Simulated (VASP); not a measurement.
Here is a VASP 6.6.1 calculation.

Contents of INCAR:

```
SYSTEM = FeO
ALGO     = Normal         ! electronic algorithm
EDIFF    = 1E-6           ! SCF threshold, eV
ENCUT    = 1340           ! plane-wave cutoff, eV
GGA      = PE             ! functional
GGA_COMPAT= .FALSE.      
ISIF     = 2              ! what is computed and relaxed
ISMEAR   = -1             ! smearing method
ISPIN    = 2              ! spin polarisation
LASPH    = .TRUE.         ! aspherical terms in the spheres
LCHARG   = .FALSE.        ! write CHGCAR
LMAXMIX  = 4              ! l up to which the mixer works
LORBIT   = 11             ! projections on sites
LREAL    = .FALSE.        ! projectors in reciprocal space
LWAVE    = .FALSE.        ! write WAVECAR
MAGMOM   = 3 0            ! initial moments
NBANDS   = 22             ! bands
NELM     = 200            ! most SCF steps
PREC     = Accurate       ! precision mode
SIGMA    = 0.05           ! smearing width, eV
```

File KPOINTS:

```
k-points
0
G
  10 10 10
  0 0 0
```

Contents of POSCAR:

```
FeO
1.0
    2.6297712576      0.0000000000      0.0000000000
    0.0000000000      2.6297712576      0.0000000000
    0.0000000000      0.0000000000      2.6297712576
Fe O
1 1
Direct
    0.0000000000      0.0000000000      0.0000000000
    0.5000000000      0.5000000000      0.5000000000
```

Potentials or basis: VASP PAW PBE potentials, release 64 (Fe_sv, O_h).

Command:

```bash
$ cat potpaw_PBE.64/Fe_sv/POTCAR potpaw_PBE.64/O_h/POTCAR > POTCAR
$ mpirun -np 1 vasp_std > vasp.out
```

Question: What does it give for the site moments?

Answer: Fe +3.41; O +0.28 μB.

Question: Estimate the pressure.

Answer: 4.1 GPa.

Caveat: the cell stands under pressure; a cell with one magnetic atom can't hold antiferromagnetic order, which such compounds often take.

Cost: the PBE single point behind this (2 atoms in its input) took 2.6 min of wall time on one MPI rank of AMD EPYC 7R43 (Zen 3). The host was shared with other jobs, which can slow a run.
